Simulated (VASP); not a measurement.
# LiH2RhC (P4/mmm) in VASP: a series of runs

LiH2RhC is run at these levels: PBE; tasks: single point, relaxation of cell and atoms.

Program: VASP 6.6.1. These are calculated values, not measurements. Logs are shortened: lines on timing, memory, paths and dates and some standing lists are left out, and cuts for length are marked.

## (1) The cell of the first run

It takes space group P4/mmm (No. 123, tetragonal). The conventional cell has a = 3.547 Å, b = 3.547 Å, c = 3.806 Å, α = 90.00°, β = 90.00°, γ = 90.00°. Li (site symmetry 4/mmm) has 4 C at 2.51 Å and 8 H at 2.60 Å and 8 Rh at 3.15 Å within 3.3 Å. Within 2.4 Å of H (site symmetry mmm) lie 2 Rh at 1.77 Å. Rh (site symmetry 4/mmm) has 4 H at 1.77 Å and 2 C at 1.90 Å within 2.4 Å. Within 2.7 Å of C (site symmetry 4/mmm) lie 2 Rh at 1.90 Å and 4 Li at 2.51 Å and 8 H at 2.60 Å.

## (2) Single point, PBE

Contents of INCAR:

```
SYSTEM = LiH2RhC
  ALGO = Normal
  EDIFF = 1E-7
  ENCUT = 520
  GGA = PE
  ISIF = 2
  ISMEAR = 0
  LASPH = .True.
  LCHARG = .False.
  LREAL = .False.
  LWAVE = .False.
  NBANDS = 20
  NELM = 60
  PREC = Accurate
  SIGMA = 0.1
```

Contents of KPOINTS:

```
k-points
0
Gamma
  4 4 4
  0 0 0
```

Contents of POSCAR:

```
LiH2RhC
1.0
    3.5467544863      0.0000000000      0.0000000000
    0.0000000000      3.5467544863      0.0000000000
    0.0000000000      0.0000000000      3.8057522465
Li H Rh C
1 2 1 1
Direct
    0.5000000000      0.5000000000      0.5000000000
    0.5000000000      0.0000000000      0.0000000000
    0.0000000000      0.5000000000      0.0000000000
    0.0000000000      0.0000000000      0.0000000000
    0.0000000000      0.0000000000      0.5000000000
```

Potentials or basis: VASP PAW PBE potentials, release 64 (Li_sv, H, Rh_pv, C).

On the command line:

```bash
cat potpaw_PBE.64/Li_sv/POTCAR potpaw_PBE.64/H/POTCAR potpaw_PBE.64/Rh_pv/POTCAR potpaw_PBE.64/C/POTCAR > POTCAR
mpirun -np 1 vasp_std > vasp.out
```

OUTCAR:

```text
SYSTEM = LiH2RhC
   EDIFF = 1E-7
   ENCUT = 520
   GGA = PE
   ISIF = 2
   ISMEAR = 0
   LASPH = .True.
   LREAL = .False.
   NELM = 60
   PREC = Accurate

 ion  position               nearest neighbor table
   1  0.500  0.500  0.500-
   2  0.500  0.000  0.000-   4 1.77   4 1.77
   3  0.000  0.500  0.000-   4 1.77   4 1.77
   4  0.000  0.000  0.000-   2 1.77   3 1.77   3 1.77   2 1.77   5 1.90   5 1.90
   5  0.000  0.000  0.500-   4 1.90   4 1.90

  LATTYP: Found a simple tetragonal cell.
 ALAT       =     3.5467544863
 C/A-ratio  =     1.0730238761

  Lattice vectors:

 A1 = (   3.5467544863,   0.0000000000,   0.0000000000)
 A2 = (   0.0000000000,   3.5467544863,   0.0000000000)
 A3 = (   0.0000000000,   0.0000000000,   3.8057522465)

Analysis of symmetry for initial positions (statically):
=====================================================================
 Subroutine PRICEL returns:
 Original cell was already a primitive cell.

 Routine SETGRP: Setting up the symmetry group for a
 simple tetragonal supercell.

 Subroutine GETGRP returns: Found 16 space group operations
 (whereof 16 operations were pure point group operations)
 out of a pool of 16 trial point group operations.

The static configuration has the point symmetry D_4h.

Analysis of symmetry for dynamics (positions and initial velocities):
=====================================================================
 Subroutine PRICEL returns:
 Original cell was already a primitive cell.

 Routine SETGRP: Setting up the symmetry group for a
 simple tetragonal supercell.

 Subroutine GETGRP returns: Found 16 space group operations
 (whereof 16 operations were pure point group operations)
 out of a pool of 16 trial point group operations.

The dynamic configuration has the point symmetry D_4h.

 Subroutine INISYM returns: Found 16 space group operations
 (whereof 16 operations are pure point group operations),
 and found     1 'primitive' translations

----------------------------------------------------------------------------------------

                                     Primitive cell

  volume of cell :      47.8743

  direct lattice vectors                    reciprocal lattice vectors
     3.546754486  0.000000000  0.000000000     0.281947906  0.000000000  0.000000000
     0.000000000  3.546754486  0.000000000     0.000000000  0.281947906  0.000000000
     0.000000000  0.000000000  3.805752246     0.000000000  0.000000000  0.262760142

  length of vectors
     3.546754486  3.546754486  3.805752246     0.281947906  0.281947906  0.262760142

  position of ions in fractional coordinates (direct lattice)
     0.500000000  0.500000000  0.500000000
     0.500000000  0.000000000  0.000000000
     0.000000000  0.500000000  0.000000000
     0.000000000  0.000000000  0.000000000
     0.000000000  0.000000000  0.500000000

  ion indices of the primitive-cell ions
   primitive index   ion index
                 1           1
                 2           2
                 3           3
                 4           4
                 5           5

----------------------------------------------------------------------------------------

 KPOINTS: k-points

Automatic generation of k-mesh.
 Grid dimensions read from file:
 generate k-points for:    4    4    4

 Generating k-lattice:

  Cartesian coordinates                     Fractional coordinates (reciprocal lattice)
     0.070486976  0.000000000  0.000000000     0.250000000  0.000000000  0.000000000
     0.000000000  0.070486976  0.000000000     0.000000000  0.250000000  0.000000000
     0.000000000  0.000000000  0.065690035     0.000000000  0.000000000  0.250000000

  Length of vectors
     0.070486976  0.070486976  0.065690035

  Shift w.r.t. Gamma in fractional coordinates (k-lattice)
     0.000000000  0.000000000  0.000000000

 Subroutine IBZKPT returns following result:
 ===========================================

 Found     18 irreducible k-points:

 Following reciprocal coordinates:
            Coordinates               Weight
  0.000000  0.000000  0.000000      1.000000
  0.250000  0.000000  0.000000      4.000000
  0.500000  0.000000  0.000000      2.000000
  0.250000  0.250000  0.000000      4.000000
  0.500000  0.250000  0.000000      4.000000
  0.500000  0.500000  0.000000      1.000000
[... 10 lines left out ...]
  0.500000  0.250000  0.500000      4.000000
  0.500000  0.500000  0.500000      1.000000
   k-points           NKPTS =     18   k-points in BZ     NKDIM =     18   number of bands    NBANDS=     20
   number of dos      NEDOS =    301   number of ions     NIONS =      5
   total plane-waves  NPLWV =  21952
   dimension x,y,z NGX =    28 NGY =   28 NGZ =   28
   dimension x,y,z NGXF=    56 NGYF=   56 NGZF=   56
   ions per type =               1   2   1   1
   NGX,Y,Z   is equivalent  to a cutoff of  13.12, 13.12, 12.23 a.u.
   NGXF,Y,Z  is equivalent  to a cutoff of  26.25, 26.25, 24.46 a.u.
 SYSTEM =  LiH2RhC
   PREC   = accura    normal or accurate (medium, high low for compatibility)
   ISTART =      0    job   : 0-new  1-cont  2-samecut
   ICHARG =      2    charge: 1-file 2-atom 10-const
   ISPIN  =      1    spin polarized calculation?
   LNONCOLLINEAR =      F non collinear calculations
   LSORBIT =      F    spin-orbit coupling
   LASPH  =      T    aspherical Exc in radial PAW
   ENCUT  =  520.0 eV  38.22 Ry    6.18 a.u.   6.59  6.59  7.08*2*pi/ulx,y,z
   NELM   =     60;   NELMIN=  2; NELMDL= -5     # of ELM steps
   EDIFF  = 0.1E-06   stopping-criterion for ELM
   LREAL  =      F    real-space projection
   EDIFFG = 0.1E-05   stopping-criterion for IOM
   NSW    =      0    number of steps for IOM
   IBRION =     -1    ionic relax: 0-MD 1-quasi-New 2-CG
   NFREE  =      0    steps in history (QN), initial steepest desc. (CG)
   ISIF   =      2    stress and relaxation
   ISYM   =      2    0-nonsym 1-usesym 2-fastsym
   POTIM  = 0.5000    time-step for ionic-motion
   TEBEG  =    0.0;   TEEND  =   0.0 temperature during run
   PSTRESS=    0.0 pullay stress
   NELECT =      24.0000    total number of electrons
   NUPDOWN=      -1.0000    fix difference up-down
   EMIN   =  10.00;   EMAX   =-10.00  energy-range for DOS
   EFERMI =   0.00;   METHOD = LEGACY
   ISMEAR =     0;   SIGMA  =   0.10  broadening in eV -4-tet -1-fermi 0-gaus
   EFERMI_NEDOS =   21; number of points for ismear=-14 and -15
   IALGO  =     38    algorithm
   IMIX   =      4    mixing-type and parameters
     AMIX     =   0.40;   BMIX     =  1.00
     AMIX_MAG =   1.60;   BMIX_MAG =  1.00
  volume/ion in A,a.u.               =       9.57        64.61
  Fermi-wavevector in a.u.,A,eV,Ry     =   1.300502  2.457592 23.011604  1.691305
  Thomas-Fermi vector in A             =   2.431697
   LORBIT       =      0    0 simple, 1 ext, 2 COOP (PROOUT), +10 PAW based schemes
   GGA     = PE    functional components
   LHFCALC =     F    Hartree Fock is set to
   AEXX    =    0.0000 exact exchange contribution
   IVDW    =     0    specifies the selected vdW correction
   LEPSILON=     F    determine dielectric tensor
   LRPA    =     F    only Hartree local field effects (RPA)
 non-spin polarized calculation
 Gauss-broadening in eV      SIGMA  =   0.10
  energy-cutoff  :      520.00
  volume of cell :       47.87
 maximum number of plane-waves:      1310
 NGX is ok and might be reduce to    28

 number of electron      24.0000016 magnetization

 Free energy of the ion-electron system (eV)
  ---------------------------------------------------
  ext. energy  EPLUGINS =         0.00000000
  ---------------------------------------------------
  free energy    TOTEN  =       -24.01431136 eV

  energy without entropy =      -24.00442608  energy(sigma->0) =      -24.00936872

 E-fermi :   4.7984     XC(G=0): -10.2491

 val. band max:        4.6526377613   @ k =   0.2500   0.2500   0.2500
 cond. band min:       4.8327879849   @ k =   0.5000   0.0000   0.0000
 fundamental gap:      0.1801502236
 Fermi energy:         4.7983647657

 k-point     1 :       0.0000    0.0000    0.0000
  band No.  band energies     occupation
      1     -43.0704      2.00000
      2     -42.4496      2.00000
      3     -42.4496      2.00000
      4     -41.8563      2.00000
      5      -7.1756      2.00000
      6      -3.0773      2.00000
[... 12 lines left out ...]
     19      13.3747      0.00000
     20      16.6017      0.00000

 k-point     2 :       0.2500    0.0000    0.0000
  band No.  band energies     occupation
      1     -43.0698      2.00000
      2     -42.4636      2.00000
      3     -42.4490      2.00000
      4     -41.8554      2.00000
      5      -6.9798      2.00000
      6      -2.6669      2.00000
[... 12 lines left out ...]
     19      13.7303      0.00000
     20      16.5543      0.00000

 k-point     3 :       0.5000    0.0000    0.0000
  band No.  band energies     occupation
      1     -43.0691      2.00000
      2     -42.4775      2.00000
      3     -42.4483      2.00000
      4     -41.8545      2.00000
      5      -6.7783      2.00000
      6      -2.3671      2.00000
[... 12 lines left out ...]
     19      13.2899      0.00000
     20      15.7963      0.00000

 k-point     4 :       0.2500    0.2500    0.0000
  band No.  band energies     occupation
      1     -43.0691      2.00000
      2     -42.4630      2.00000
      3     -42.4626      2.00000
      4     -41.8549      2.00000
      5      -6.7812      2.00000
      6      -2.0248      2.00000
[... 291 lines left out ...]
 k-point    17 :       0.5000    0.2500    0.5000
  band No.  band energies     occupation
      1     -43.0710      2.00000
      2     -42.4751      2.00000
      3     -42.4609      2.00000
      4     -41.8543      2.00000
      5      -4.4431      2.00000
      6      -1.9222      2.00000
[... 12 lines left out ...]
     19      14.4688      0.00000
     20      18.2667      0.00000

 k-point    18 :       0.5000    0.5000    0.5000
  band No.  band energies     occupation
      1     -43.0703      2.00000
      2     -42.4744      2.00000
      3     -42.4744      2.00000
      4     -41.8538      2.00000
      5      -4.1436      2.00000
      6      -1.8946      2.00000
[... 12 lines left out ...]
     19      14.6785      0.00000
     20      19.4122      0.00000

------------------------ aborting loop because EDIFF is reached ----------------------------------------

  FORCE on cell =-STRESS in cart. coord.  units (eV):
  Direction    XX          YY          ZZ          XY          YZ          ZX
  --------------------------------------------------------------------------------------
  -------------------------------------------------------------------------------------
  Total       -0.0751216     -0.0751216     -0.1652993      0.0000000      0.0000000      0.0000000
  in kB       -2.5140422     -2.5140422     -5.5319573      0.0000000      0.0000000      0.0000000
  external PRESSURE =      -3.5200139 kB  Pullay stress =       0.0000000 kB

 VOLUME and BASIS-vectors are now :
 -----------------------------------------------------------------------------
  energy-cutoff  :      520.00
  volume of cell :       47.87
      direct lattice vectors                 reciprocal lattice vectors
     3.546754486  0.000000000  0.000000000     0.281947906  0.000000000  0.000000000
     0.000000000  3.546754486  0.000000000     0.000000000  0.281947906  0.000000000
     0.000000000  0.000000000  3.805752246     0.000000000  0.000000000  0.262760142

 POSITION                                       TOTAL-FORCE (eV/Angst)
 -----------------------------------------------------------------------------------
      1.77338      1.77338      1.90288         0.000000      0.000000      0.000000
      1.77338      0.00000      0.00000         0.000000      0.000000      0.000000
      0.00000      1.77338      0.00000         0.000000      0.000000      0.000000
      0.00000      0.00000      0.00000         0.000000      0.000000      0.000000
      0.00000      0.00000      1.90288         0.000000      0.000000      0.000000
 -----------------------------------------------------------------------------------
    total drift:                               -0.000000      0.000000     -0.000000

  FREE ENERGIE OF THE ION-ELECTRON SYSTEM (eV)
  ---------------------------------------------------
  free  energy   TOTEN  =       -24.0143113645 eV

  energy  without entropy=      -24.0044260793  energy(sigma->0) =      -24.00936872
```

It took 26 s on 1 thread of Intel Xeon Platinum 8259CL at 2.50GHz (Skylake/Cascade Lake), shared host; peak memory 0.16 GiB.

What came out:

* Free energy: -24.0143 eV
* Band gap on the k mesh: zero (bands 12 and 13 overlap by 3.53 eV)

Caveat: the k points lie up to 0.44 Å⁻¹ apart, too coarse for converged energies and pressures of a metal; the cutoff is under 1.25 times the usual one of these potentials, so pressure, stress and relaxed cells hold a basis-set (Pulay) error.

## (3) Single point, PBE

This run uses another cell than the first one, of 14.59 Å³/atom.

Contents of INCAR:

```
SYSTEM = LiH2RhC
  PREC = Accurate
  ENCUT = 520
  EDIFF = 1E-6
  ISMEAR = 0
  SIGMA = 0.1
  LREAL = .FALSE.
  LASPH = .TRUE.
  NELM = 60
  ALGO = Normal
  ISIF = 2
  LWAVE = .FALSE.
  LCHARG = .FALSE.
  GGA = PE
  NBANDS = 20
```

Contents of KPOINTS:

```
regular mesh
0
G
  4 4 4
  0 0 0
```

Edit POSCAR of step 2 so:

```diff
@@ -2,5 +2,5 @@
 1.0
-    3.5467544863      0.0000000000      0.0000000000
-    0.0000000000      3.5467544863      0.0000000000
-    0.0000000000      0.0000000000      3.8057522465
+    4.1787688400      0.0000000000      0.0000000000
+    0.0000000000      4.1787688400      0.0000000000
+    0.0000000000      0.0000000000      4.1787688400
 Li H Rh C
```

Potentials or basis: VASP PAW PBE potentials, release 64 (Li_sv, H, Rh_pv, C).

On the command line:

```bash
cat potpaw_PBE.64/Li_sv/POTCAR potpaw_PBE.64/H/POTCAR potpaw_PBE.64/Rh_pv/POTCAR potpaw_PBE.64/C/POTCAR > POTCAR
mpirun -np 1 vasp_std > vasp.out
```

Wall time 29 s (1 thread of Intel Xeon Platinum 8259CL at 2.50GHz (Skylake/Cascade Lake), shared host); peak memory 0.18 GiB.

It converged, with:

```yaml
Free_energy: -21.8991 eV
Band_gap_on_the_k_mesh: zero (bands 12 and 13 overlap by 2.61 eV)
```

Levels at points of the mesh, in eV from the Fermi level:
```
           k point  band 8  band 9  band 10  band 11  band 12  band 13  band 14  band 15  band 16  band 17
(0.00, 0.00, 0.00)   -2.01   -2.01    -1.52    -0.96    -0.60    -0.60     1.58     3.15     5.30     6.32
(0.50, 0.00, 0.00)   -2.22   -1.99    -1.74    -1.52    -0.75    -0.31     0.41     2.10     5.29     6.73
(0.00, 0.00, 0.50)   -4.22   -3.22    -3.22    -1.49     1.85     1.85     3.23     3.35     5.19     6.21
(0.50, 0.50, 0.00)   -2.17   -2.17    -2.17    -1.67    -1.17    -0.60     0.48     0.48     3.45     5.93
(0.00, 0.50, 0.50)   -3.79   -3.14    -3.00    -1.68    -1.15     1.21     2.00     4.62     4.88     5.42
(0.50, 0.50, 0.50)   -3.72   -2.54    -2.54    -2.08    -1.66     0.11     1.29     1.29     4.18     4.97
```

Caveat: the k points lie up to 0.38 Å⁻¹ apart, too coarse for converged energies and pressures of a metal; the cutoff is under 1.25 times the usual one of these potentials, so pressure, stress and relaxed cells hold a basis-set (Pulay) error.

(Part 1 of 2 ends here.)

The gap in the log of VASP goes by the Fermi energy; the results here count the filled bands.